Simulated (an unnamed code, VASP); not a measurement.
# MgB2: VASP beside the unnamed code

```
Mg B
1.0
    -1.41404    1.41404    3.98992
     1.41404   -1.41404    3.98992
     1.41404    1.41404   -3.98992
Mg B
1 2
Cartesian
  0.0000 0.0000 0.0000
  0.0000 1.4140 1.9950
  1.4140 0.0000 1.9950
```

Alike in both runs: task relaxation of cell and atoms; functional PBE; k mesh 22 × 22 × 22; occupations gaussian, width 0.1 eV; no spin polarisation.

```csv
,VASP,unnamed code
version,VASP 6.6.1,unnamed code
potentials or method,"VASP PAW PBE potentials, release 64 (Mg, B)","scalar-relativistic, plane waves, PAW"
plane-wave cutoff (eV),600,420
valence electrons in the cell,8,16
```

|  | VASP | unnamed code | unnamed code less VASP |
| --- | --- | --- | --- |
| gap on the k mesh at the Fermi level, each at its own relaxed structure (eV) | none | none | - |
| relaxed volume (Å³/atom) | 10.62 | 10.62 | +0.001 |
| relaxed length of the cell vector where the two differ most in proportion (Å) | 4.417 | 4.420 | +0.0024 |

A gap of «none» marks a metal or a gap that the smearing closes. VASP's potentials hold 8 valence electrons a cell and the unnamed code's 16, so a difference there can come from the potentials and not from the codes.

Run times:

- unnamed code: 35 s of wall time on 1 thread of an Intel Xeon 6975P-C (Granite Rapids), started by `dft run input.yaml --threads 1 --pin off --max-ram 2560MiB --backend cpu --events-out ev --progress --plain --runs-dir out`.

Each time is that of a single run on a host shared with other jobs, which can slow it. The unnamed code's time covers its whole relaxation, of 4 steps. The unnamed code was a development build.
